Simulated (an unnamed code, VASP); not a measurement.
## SnS2 in VASP and in the unnamed code

File INCAR:

```
  PREC = Accurate
  ENCUT = 400
  EDIFF = 1E-6
  ISMEAR = 1
  SIGMA = 0.02
  LREAL = False
  LASPH = True
  NELM = 120
  ALGO = Normal
  ISIF = 2
  LWAVE = False
  LCHARG = False
  LDIPOL = True
  IDIPOL = 3
  DIPOL = 0.5 0.5 0.500
  GGA = PE
  IVDW = 12
  NBANDS = 20
  GGA_COMPAT = False
  NELMDL = -8
```

The input KPOINTS:

```
regular mesh
0
Gamma
  9 9 1
```

The input POSCAR:

```
SnS2
1.0
    3.8850000000      0.0000000000      0.0000000000
   -1.9425000000      3.3645086937      0.0000000000
    0.0000000000      0.0000000000     31.9155374534
S Sn
2 1
Direct
    0.0000000000      0.0000000000      0.4535166283
    0.6666666667      0.3333333333      0.5465120856
    0.3333333333      0.6666666667      0.5000147042
```

Input for the unnamed code:

```yaml
crystal:
  lattice:
    - [3.885, 0.0, 0.0]
    - [-1.9425, 3.3645086937, 0.0]
    - [0.0, 0.0, 31.9155374534]
  atoms:
    - { symbol: S, position: [0.0, 0.0, 0.4535166283] }
    - { symbol: Sn, position: [0.3333333333, 0.6666666667, 0.5000147042] }
    - { symbol: S, position: [0.6666666667, 0.3333333333, 0.5465120856] }
  periodic: [true, true, false]
basis:
  ecutwfc: 420
  precision: f64
kpoints:
  mp_grid: { grid: [9, 9, 1] }
hamiltonian:
  xc: pbe
  dispersion: d3bj
scf:
  occupations: { method: cold, width: 0.005 }
  eigensolver: { kind: davidson }
output:
  forces: true
  eigenvalues: true
  stress: true
```

Alike in both runs: task single point; functional PBE; dispersion D3(BJ); k mesh 9 × 9 × 1; no spin polarisation.

|  | VASP | unnamed code |
| --- | --- | --- |
| version | VASP 6.6.1 | unnamed code |
| potentials or method | VASP PAW PBE potentials, release 64 (S, Sn_d), cutoff 400 eV | scalar-relativistic, plane waves, PAW |
| occupations | methfessel-paxton of order 1, width 0.02 eV | cold, width 0.005 eV |
| valence electrons in the cell | 26 | 26 |

|  | VASP | unnamed code | unnamed code less VASP |
| --- | --- | --- | --- |
| gap on the k mesh at the Fermi level (eV) | 1.49 | 1.49 | -0.002 |
| rms of the force components (eV/Å) | 0.299 | 0.298 | -0.0016 |

The unnamed code's warnings: structure snapped to symmetry.

Cost of the runs:

|  | VASP | unnamed code |
| --- | --- | --- |
| wall time | not given | 6 s |
| run on | 1 core | 1 thread |
| processor | Intel Xeon Platinum 8259CL (Skylake/Cascade Lake) | Intel Xeon Platinum 8488C (Sapphire Rapids) |
| launch command | `mpirun -np 1 vasp_std > vasp.out` | `dft run input.yaml --threads 1 --pin off --max-ram 3072MiB --backend cpu --events-out ev --progress --plain --runs-dir out` |

Each time is that of a single run on a shared host, so it is rough. A time includes anything else that the run computed. The unnamed code was a development build. These times show the scale of the cost.
